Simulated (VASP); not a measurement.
Input of a VASP 6.6.1 run:

The input INCAR:

```
ALGO = Normal
EDIFF = 1E-6
ENCUT = 500
GGA = PS
GGA_COMPAT = False
ISIF = 2
ISMEAR = 0
ISPIN = 2
LASPH = True
LCHARG = False
LMAXMIX = 4
LORBIT = 11
LREAL = False
LWAVE = False
MAGMOM = 0 0 0 0 0 0 0 0 0 0 0 0 0 0 0 0
NBANDS = 128
NELM = 200
NUPDOWN = 0.0
PREC = Accurate
SIGMA = 0.05
```

Contents of KPOINTS:

```
k-points
0
Gamma
  3 3 3
```

The input POSCAR:

```
Ge15Pt
1.0
    0.0000000000      5.6575400000      5.6575400000
    5.6575400000      0.0000000000      5.6575400000
    5.6575400000      5.6575400000      0.0000000000
Pt Ge
1 15
Direct
    1.0000000000      0.0000000000      0.0000000000
    0.0002878560      0.0002878560      0.4997121440
    0.0002878560      0.4997121440      0.0002878560
    0.0002878560      0.4997121440      0.4997121440
    0.4997121440      0.0002878560      0.0002878560
    0.4997121440      0.0002878560      0.4997121440
    0.4997121440      0.4997121440      0.0002878560
    0.5000000000      0.5000000000      0.5000000000
    0.1226655573      0.1226655573      0.1226655573
    0.1226655573      0.1226655573      0.6320033282
    0.1226655573      0.6320033282      0.1226655573
    0.1236602478      0.6254465841      0.6254465841
    0.6320033282      0.1226655573      0.1226655573
    0.6254465841      0.1236602478      0.6254465841
    0.6254465841      0.6254465841      0.1236602478
    0.6254465841      0.6254465841      0.6254465841
```

Potentials or basis: VASP PAW PBE potentials, release 64 (Pt, Ge_d).

The run is started by

```sh
$ cat potpaw_PBE.64/Pt/POTCAR potpaw_PBE.64/Ge_d/POTCAR > POTCAR
$ mpirun -np 1 vasp_std > vasp.out
```

Problem. Estimate the largest force.

Solution. 0.096 eV/Å.

Problem. Estimate the pressure.

Solution. 0.2 GPa.

Forces in eV/Å, atoms in the order of the input:
```
Pt   0.000  0.000  0.000
Ge   0.000  0.000 -0.002
Ge   0.000 -0.002  0.000
Ge   0.002  0.000  0.000
Ge  -0.002  0.000  0.000
Ge   0.000  0.002  0.000
Ge   0.000  0.000  0.002
Ge   0.000  0.000  0.000
Ge  -0.055 -0.055 -0.055
Ge   0.055  0.055 -0.055
Ge   0.055 -0.055  0.055
Ge   0.000  0.000  0.000
Ge  -0.055  0.055  0.055
Ge   0.000  0.000  0.000
Ge   0.000  0.000  0.000
Ge   0.000  0.000  0.000
```

Caveat: the PAW data sets were made with another functional, which shifts forces and pressure a little; the total moment is fixed, so each spin has its own Fermi level.

Cost: the PBEsol single point behind this (16 atoms in its input) needed 14 min (wall time) on one MPI rank of virtual AMD Turin. The host was shared, so the time is rough.
